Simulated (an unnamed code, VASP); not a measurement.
# BN: VASP beside the unnamed code

```
B N
1.0
     2.51323    0.00000    0.00000
    -1.25662    2.17652    0.00000
     0.00000    0.00000    4.23694
B N
2 2
Direct
  0.33333 0.66667 0.99983
  0.66667 0.33333 0.49983
  0.33333 0.66667 0.37417
  0.66667 0.33333 0.87417
```

Change from the starting cell: strained cell.

Alike in both runs: functional LDA; k mesh 9 × 9 × 6; occupations gaussian, width 0.02 eV; no spin polarisation.

The unnamed code relaxed the structure, and its values are those at the end. VASP's run is a single point on that final structure, the one shown.

```csv
,VASP,unnamed code
version,VASP 6.6.1,unnamed code
potentials or method,"VASP PAW LDA potentials, release 64 (B, N), cutoff 600 eV","scalar-relativistic, plane waves, PAW"
valence electrons in the cell,16,16
```

```csv
,VASP,unnamed code,unnamed code less VASP
gap on the k mesh at the Fermi level (eV),4.84,4.86,+0.019
least direct gap on the mesh (eV),7.98,7.98,+0.003
pressure (GPa),-1.9,-2.8,-0.92
rms of the force components (eV/Å),0.005,0.000,-0.0055
```

LDA's correlation is that of Perdew and Zunger in VASP and of Perdew and Wang (1992) in the unnamed code. The unnamed code's warnings: stress scf threshold loose.

How long it took:

|  | VASP | unnamed code |
| --- | --- | --- |
| wall time | not given | 1.4 s |
| run on | 1 core | 4 threads |
| processor | Intel Xeon 6975P-C | Intel Xeon Platinum 8259CL (Skylake/Cascade Lake) |
| launch command | `mpirun -np 1 vasp_std > vasp.out` | `dft run input.yaml --threads 4 --pin off --max-ram 10240MiB --backend cpu --events-out ev --progress --plain --runs-dir out` |

Each run was timed once on a shared host, so it is rough. The unnamed code's time covers its whole relaxation, of 3 steps. The unnamed code was a development build. These times show the scale of the cost.
